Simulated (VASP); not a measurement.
# Si (Ibca) in VASP: further runs

Runs on Si. Level: LDA. Tasks: single point.

Program: VASP 6.6.1. These are calculated values, not measurements. Logs are shortened: lines on timing, memory, paths and dates and some standing lists are left out, and cuts for length are marked.

### Step 1. The cell of the first run

It takes space group Ibca (No. 73, orthorhombic). Conventional cell: a = 6.403 Å, b = 6.403 Å, c = 6.567 Å, α = 90.00°, β = 90.00°, γ = 90.00°. Si (site symmetry 1) has 4 Si at 2.29 to 2.34 Å within 3.0 Å.

### Step 2. Single point, LDA (strain -0.0250 x Voigt [1, 1, 0, 0, 0, 0])

INCAR

```
  PREC = Accurate
  ENCUT = 520
  EDIFF = 1E-7
  ISMEAR = 0
  SIGMA = 0.15
  LREAL = False
  LASPH = True
  NELM = 100
  ALGO = Normal
  ISIF = 2
  LWAVE = False
  LCHARG = False
  GGA = CA
  NBANDS = 26
```

KPOINTS

```
regular mesh
0
Gamma
  8 8 8
```

POSCAR

```
Si
1.0
   -3.2016021797      3.2016021797      3.2836945433
    3.2016021797     -3.2016021797      3.2836945433
    3.2016021797      3.2016021797     -3.2836945433
Si
8
Direct
    0.2044837085      0.2044837085      0.2044837085
    0.5000000000      0.0000000000      0.2955162915
    0.2955162915      0.5000000000      0.0000000000
    0.0000000000      0.2955162915      0.5000000000
    0.7955162915      0.7955162915      0.7955162915
    0.5000000000      0.0000000000      0.7044837085
    0.7044837085      0.5000000000      0.0000000000
    0.0000000000      0.7044837085      0.5000000000
```

Potentials or basis: VASP PAW LDA potentials, release 64 (Si).

The run is started by

```sh
cat potpaw_LDA.64/Si/POTCAR > POTCAR
mpirun -np 1 vasp_std > vasp.out
```

OUTCAR:

```text
PREC = Accurate
   ENCUT = 520
   EDIFF = 1E-7
   ISMEAR = 0
   LREAL = False
   LASPH = True
   NELM = 100
   ISIF = 2
   GGA = CA

 ion  position               nearest neighbor table
   1  0.204  0.204  0.204-   5 2.29   2 2.30   4 2.32   3 2.34
   2  0.500  0.000  0.296-   6 2.29   1 2.30   3 2.32   4 2.34
   3  0.296  0.500  0.000-   7 2.29   4 2.30   2 2.32   1 2.34
   4  0.000  0.296  0.500-   8 2.29   3 2.30   1 2.32   2 2.34
   5  0.796  0.796  0.796-   1 2.29   6 2.30   8 2.32   7 2.34
   6  0.500  0.000  0.704-   2 2.29   5 2.30   7 2.32   8 2.34
   7  0.704  0.500  0.000-   3 2.29   8 2.30   6 2.32   5 2.34
   8  0.000  0.704  0.500-   4 2.29   7 2.30   5 2.32   6 2.34

  LATTYP: Found a body centered tetragonal cell.
 ALAT       =     6.4032043594
 C/A-ratio  =     1.0256410256

  Lattice vectors:

 A1 = (  -3.2016021797,   3.2016021797,   3.2836945433)
 A2 = (   3.2016021797,  -3.2016021797,   3.2836945433)
 A3 = (   3.2016021797,   3.2016021797,  -3.2836945433)

Analysis of symmetry for initial positions (statically):
=====================================================================
 Subroutine PRICEL returns:
 Original cell was already a primitive cell.

 Routine SETGRP: Setting up the symmetry group for a
 body centered tetragonal supercell.

 Subroutine GETGRP returns: Found  8 space group operations
 (whereof  2 operations were pure point group operations)
 out of a pool of 16 trial point group operations.

The static configuration has the point symmetry S_2 .
 The point group associated with its full space group is D_2h.

Analysis of symmetry for dynamics (positions and initial velocities):
=====================================================================
 Subroutine PRICEL returns:
 Original cell was already a primitive cell.

 Routine SETGRP: Setting up the symmetry group for a
 body centered tetragonal supercell.

 Subroutine GETGRP returns: Found  8 space group operations
 (whereof  2 operations were pure point group operations)
 out of a pool of 16 trial point group operations.

The dynamic configuration has the point symmetry S_2 .
 The point group associated with its full space group is D_2h.

 Subroutine INISYM returns: Found  8 space group operations
 (whereof  2 operations are pure point group operations),
 and found     1 'primitive' translations

----------------------------------------------------------------------------------------

                                     Primitive cell

  volume of cell :     134.6348

  direct lattice vectors                    reciprocal lattice vectors
    -3.201602180  3.201602180  3.283694543     0.000000000  0.156171808  0.152267513
     3.201602180 -3.201602180  3.283694543     0.156171808  0.000000000  0.152267513
     3.201602180  3.201602180 -3.283694543     0.156171808  0.156171808  0.000000000

  length of vectors
     5.593135336  5.593135336  5.593135336     0.218117007  0.218117007  0.220860289

  position of ions in fractional coordinates (direct lattice)
     0.204483708  0.204483708  0.204483708
     0.500000000  0.000000000  0.295516292
     0.295516292  0.500000000  0.000000000
     0.000000000  0.295516292  0.500000000
     0.795516292  0.795516292  0.795516292
     0.500000000  0.000000000  0.704483708
     0.704483708  0.500000000  0.000000000
     0.000000000  0.704483708  0.500000000

  ion indices of the primitive-cell ions
   primitive index   ion index
                 1           1
                 2           2
                 3           3
                 4           4
                 5           5
                 6           6
                 7           7
                 8           8

----------------------------------------------------------------------------------------

 KPOINTS: regular mesh

Automatic generation of k-mesh.
 Grid dimensions read from file:
 generate k-points for:    8    8    8

 Generating k-lattice:

  Cartesian coordinates                     Fractional coordinates (reciprocal lattice)
     0.000000000  0.019521476  0.019033439     0.125000000  0.000000000  0.000000000
     0.019521476  0.000000000  0.019033439     0.000000000  0.125000000  0.000000000
     0.019521476  0.019521476  0.000000000     0.000000000  0.000000000  0.125000000

  Length of vectors
     0.027264626  0.027264626  0.027607536

  Shift w.r.t. Gamma in fractional coordinates (k-lattice)
     0.000000000  0.000000000  0.000000000

 Subroutine IBZKPT returns following result:
 ===========================================

 Found     95 irreducible k-points:

 Following reciprocal coordinates:
            Coordinates               Weight
  0.000000  0.000000  0.000000      1.000000
  0.125000  0.000000  0.000000      4.000000
  0.000000  0.125000  0.000000      4.000000
  0.250000  0.000000  0.000000      4.000000
  0.000000  0.250000  0.000000      4.000000
  0.375000  0.000000 -0.000000      4.000000
[... 16 lines left out ...]
  0.375000  0.250000 -0.000000      8.000000
 -0.000000 -0.375000 -0.250000      8.000000
 [... further k-points ...]
   k-points           NKPTS =     95   k-points in BZ     NKDIM =     95   number of bands    NBANDS=     26
   number of dos      NEDOS =    301   number of ions     NIONS =      8
   total plane-waves  NPLWV =  74088
   dimension x,y,z NGX =    42 NGY =   42 NGZ =   42
   dimension x,y,z NGXF=    84 NGYF=   84 NGZF=   84
   ions per type =               8
   NGX,Y,Z   is equivalent  to a cutoff of  12.48, 12.48, 12.48 a.u.
   NGXF,Y,Z  is equivalent  to a cutoff of  24.97, 24.97, 24.97 a.u.
 SYSTEM =  unknown system
   PREC   = accura    normal or accurate (medium, high low for compatibility)
   ISTART =      0    job   : 0-new  1-cont  2-samecut
   ICHARG =      2    charge: 1-file 2-atom 10-const
   ISPIN  =      1    spin polarized calculation?
   LNONCOLLINEAR =      F non collinear calculations
   LSORBIT =      F    spin-orbit coupling
   LASPH  =      T    aspherical Exc in radial PAW
   ENCUT  =  520.0 eV  38.22 Ry    6.18 a.u.  10.40 10.40 10.40*2*pi/ulx,y,z
   NELM   =    100;   NELMIN=  2; NELMDL= -5     # of ELM steps
   EDIFF  = 0.1E-06   stopping-criterion for ELM
   LREAL  =      F    real-space projection
   EDIFFG = 0.1E-05   stopping-criterion for IOM
   NSW    =      0    number of steps for IOM
   IBRION =     -1    ionic relax: 0-MD 1-quasi-New 2-CG
   NFREE  =      0    steps in history (QN), initial steepest desc. (CG)
   ISIF   =      2    stress and relaxation
   ISYM   =      2    0-nonsym 1-usesym 2-fastsym
   POTIM  = 0.5000    time-step for ionic-motion
   TEBEG  =    0.0;   TEEND  =   0.0 temperature during run
   PSTRESS=    0.0 pullay stress
   NELECT =      32.0000    total number of electrons
   NUPDOWN=      -1.0000    fix difference up-down
   EMIN   =  10.00;   EMAX   =-10.00  energy-range for DOS
   EFERMI =   0.00;   METHOD = LEGACY
   ISMEAR =     0;   SIGMA  =   0.15  broadening in eV -4-tet -1-fermi 0-gaus
   EFERMI_NEDOS =   21; number of points for ismear=-14 and -15
   IALGO  =     38    algorithm
   IMIX   =      4    mixing-type and parameters
     AMIX     =   0.40;   BMIX     =  1.00
     AMIX_MAG =   1.60;   BMIX_MAG =  1.00
  volume/ion in A,a.u.               =      16.83       113.57
  Fermi-wavevector in a.u.,A,eV,Ry     =   1.014080  1.916334 13.991671  1.028359
  Thomas-Fermi vector in A             =   2.147287
   LORBIT       =      0    0 simple, 1 ext, 2 COOP (PROOUT), +10 PAW based schemes
   GGA     = CA    functional components
   LHFCALC =     F    Hartree Fock is set to
   AEXX    =    0.0000 exact exchange contribution
   IVDW    =     0    specifies the selected vdW correction
   LEPSILON=     F    determine dielectric tensor
   LRPA    =     F    only Hartree local field effects (RPA)
 non-spin polarized calculation
 Gauss-broadening in eV      SIGMA  =   0.15
  energy-cutoff  :      520.00
  volume of cell :      134.63
 maximum number of plane-waves:      3644
 NGX is ok and might be reduce to    42

 number of electron      31.9999997 magnetization

 Free energy of the ion-electron system (eV)
  ---------------------------------------------------
  ext. energy  EPLUGINS =         0.00000000
  ---------------------------------------------------
  free energy    TOTEN  =       -46.55084815 eV

  energy without entropy =      -46.53914044  energy(sigma->0) =      -46.54499429

 E-fermi :   7.9421     XC(G=0): -10.4243

 val. band max:        7.9376573664   @ k =  -0.1250   0.5000   0.5000
 cond. band min:       7.9507559296   @ k =  -0.3750   0.5000   0.5000
 fundamental gap:      0.0130985632
 Fermi energy:         7.9420965771

 k-point     1 :       0.0000    0.0000    0.0000
  band No.  band energies     occupation
      1      -5.3010      2.00000
      2      -0.5074      2.00000
      3      -0.2751      2.00000
      4      -0.2200      2.00000
      5      -0.0359      2.00000
      6       1.2321      2.00000
[... 18 lines left out ...]
     25      13.7396      0.00000
     26      13.7444      0.00000

 k-point     2 :       0.1250    0.0000    0.0000
  band No.  band energies     occupation
      1      -5.1997      2.00000
      2      -0.9506      2.00000
      3      -0.6206      2.00000
      4      -0.3255      2.00000
      5       0.0058      2.00000
      6       1.0794      2.00000
[... 18 lines left out ...]
     25      13.5486      0.00000
     26      13.6719      0.00000

 k-point     3 :       0.0000    0.1250    0.0000
  band No.  band energies     occupation
      1      -5.1997      2.00000
      2      -0.9407      2.00000
      3      -0.5531      2.00000
      4      -0.4563      2.00000
      5       0.0509      2.00000
      6       1.1441      2.00000
[... 572 lines left out ...]
 k-point    23 :       0.3750    0.2500   -0.0000
  band No.  band energies     occupation
      1      -3.4430      2.00000
      2      -3.3923      2.00000
      3      -2.6282      2.00000
      4      -1.2400      2.00000
      5       0.8898      2.00000
      6       1.1736      2.00000
[... 18 lines left out ...]
     25      12.3828      0.00000
     26      12.6508      0.00000

 k-point    24 :      -0.0000   -0.3750   -0.2500
  band No.  band energies     occupation
      1      -3.4424      2.00000
      2      -3.3943      2.00000
      3      -2.6249      2.00000
      4      -1.2389      2.00000
      5       0.8734      2.00000
      6       1.1428      2.00000
[... 18 lines left out ...]
     25      12.5182      0.00000
     26      12.6741      0.00000

 [... further k-points ...]
[... 5 lines left out ...]
  --------------------------------------------------------------------------------------
  -------------------------------------------------------------------------------------
  Total        6.2325868      6.2473412      2.6649386      0.0000000      0.0000000      0.0000000
  in kB       74.1688323     74.3444119     31.7132177      0.0000000      0.0000000      0.0000000
  external PRESSURE =      60.0754873 kB  Pullay stress =       0.0000000 kB

 VOLUME and BASIS-vectors are now :
 -----------------------------------------------------------------------------
  energy-cutoff  :      520.00
  volume of cell :      134.63
      direct lattice vectors                 reciprocal lattice vectors
    -3.201602180  3.201602180  3.283694543     0.000000000  0.156171808  0.152267513
     3.201602180 -3.201602180  3.283694543     0.156171808  0.000000000  0.152267513
     3.201602180  3.201602180 -3.283694543     0.156171808  0.156171808  0.000000000

 POSITION                                       TOTAL-FORCE (eV/Angst)
 -----------------------------------------------------------------------------------
      0.65468      0.65468      0.67146         0.214824     -0.025866      0.250987
     -0.65468      2.54693      0.67146        -0.214824      0.025866      0.250987
      0.65468     -0.65468      2.61223         0.214824      0.025866     -0.250987
      2.54693      0.65468     -0.67146        -0.214824     -0.025866     -0.250987
      2.54693      2.54693      2.61223        -0.214824      0.025866     -0.250987
      0.65468      3.85628     -0.67146         0.214824     -0.025866     -0.250987
     -0.65468      0.65468      3.95516        -0.214824     -0.025866      0.250987
      3.85628     -0.65468      0.67146         0.214824      0.025866      0.250987
 -----------------------------------------------------------------------------------
    total drift:                               -0.000000     -0.000000     -0.000000

  FREE ENERGIE OF THE ION-ELECTRON SYSTEM (eV)
  ---------------------------------------------------
  free  energy   TOTEN  =       -46.5508481495 eV

  energy  without entropy=      -46.5391404394  energy(sigma->0) =      -46.54499429
```

Wall time 3.8 min (1 thread of Intel Xeon Platinum 8488C (Sapphire Rapids), shared host); peak memory 0.35 GiB.

Results:

```
Free energy            : -46.5508 eV
Pressure               : 6.0 GPa
Largest force          : 0.331 eV/Å
Band gap on the k mesh : zero (bands 16 and 17 overlap by 0.30 eV)
```

Forces in eV/Å, atoms in the order of the input:
```
Si   0.215 -0.026  0.251
Si  -0.215  0.026  0.251
Si   0.215  0.026 -0.251
Si  -0.215 -0.026 -0.251
Si  -0.215  0.026 -0.251
Si   0.215 -0.026 -0.251
Si  -0.215 -0.026  0.251
Si   0.215  0.026  0.251
```

Caveat: the cell differs from its parent crystal (strain -0.0250 x Voigt [1, 1, 0, 0, 0, 0]); the cell stands under pressure; semilocal functionals underestimate gaps, and a narrow one can read as zero.

### Step 3. Single point, LDA (strain +0.0250 x Voigt [1, 1, 0, 0, 0, 0])

INCAR

```
PREC     = Accurate       # precision mode
ENCUT    = 520            # plane-wave cutoff, eV
EDIFF    = 1E-6           # SCF threshold, eV
ISMEAR   = 0              # smearing method
SIGMA    = 0.15           # smearing width, eV
LREAL    = F              # projectors in reciprocal space
LASPH    = T              # aspherical terms in the spheres
NELM     = 100            # most SCF steps
ALGO     = Normal         # electronic algorithm
ISIF     = 2              # what is computed and relaxed
LWAVE    = F              # write WAVECAR
LCHARG   = F              # write CHGCAR
NBANDS   = 26             # bands
```

KPOINTS

```
Automatic mesh
0
Gamma
  8 8 8
```

POSCAR: that of step 2 with these lines changed.

```diff
@@ -2,5 +2,5 @@
 1.0
-   -3.2016021797      3.2016021797      3.2836945433
-    3.2016021797     -3.2016021797      3.2836945433
-    3.2016021797      3.2016021797     -3.2836945433
+   -3.3657869069      3.3657869069      3.2836945433
+    3.3657869069     -3.3657869069      3.2836945433
+    3.3657869069      3.3657869069     -3.2836945433
 Si
```

Potentials or basis: VASP PAW LDA potentials, release 64 (Si).

The run is started by

```sh
cat potpaw_LDA.64/Si/POTCAR > POTCAR
mpirun -np 1 vasp_std > vasp.out
```

Run time: 4.5 min. Hardware: 1 thread of Intel Xeon Platinum 8488C (Sapphire Rapids), shared host; peak memory 0.4 GiB.

It converged, with:

```
Free energy            : -46.5751 eV
Pressure               : -4.6 GPa
Largest force          : 0.232 eV/Å
Band gap on the k mesh : zero (bands 16 and 17 overlap by 0.16 eV)
```

Forces on the atoms (eV/Å):
```
Si  -0.147 -0.009 -0.179
Si   0.147  0.009 -0.179
Si  -0.147  0.009  0.179
Si   0.147 -0.009  0.179
Si   0.147  0.009  0.179
Si  -0.147 -0.009  0.179
Si   0.147 -0.009 -0.179
Si  -0.147  0.009 -0.179
```

Stress tensor (GPa, compression positive):
```
-5.75  0.00  0.00
 0.00 -5.72  0.00
 0.00  0.00 -2.34
```

Levels at points of the mesh, in eV from the Fermi level:
```
           k point  band 14  band 15  band 16  band 17  band 18  band 19
(0.00, 0.00, 0.00)    -1.51    -1.42    -0.71     1.50     1.54     2.04
(0.50, 0.00, 0.00)    -2.07    -1.36    -1.36     0.49     0.49     1.92
(0.50, 0.00, 0.50)    -2.02    -1.24    -1.24     0.29     0.29     1.96
(0.50, 0.50, 0.00)    -2.09    -1.21    -1.21     0.36     0.36     1.94
(0.50, 0.50, 0.50)    -0.66     0.11     0.21     0.33     2.61     2.62
```

Caveat: the cell differs from its parent crystal (strain +0.0250 x Voigt [1, 1, 0, 0, 0, 0]); the cell stands under tension; semilocal functionals underestimate gaps, and a narrow one can read as zero.

The gap in the log of VASP goes by the Fermi energy; the results here count the filled bands.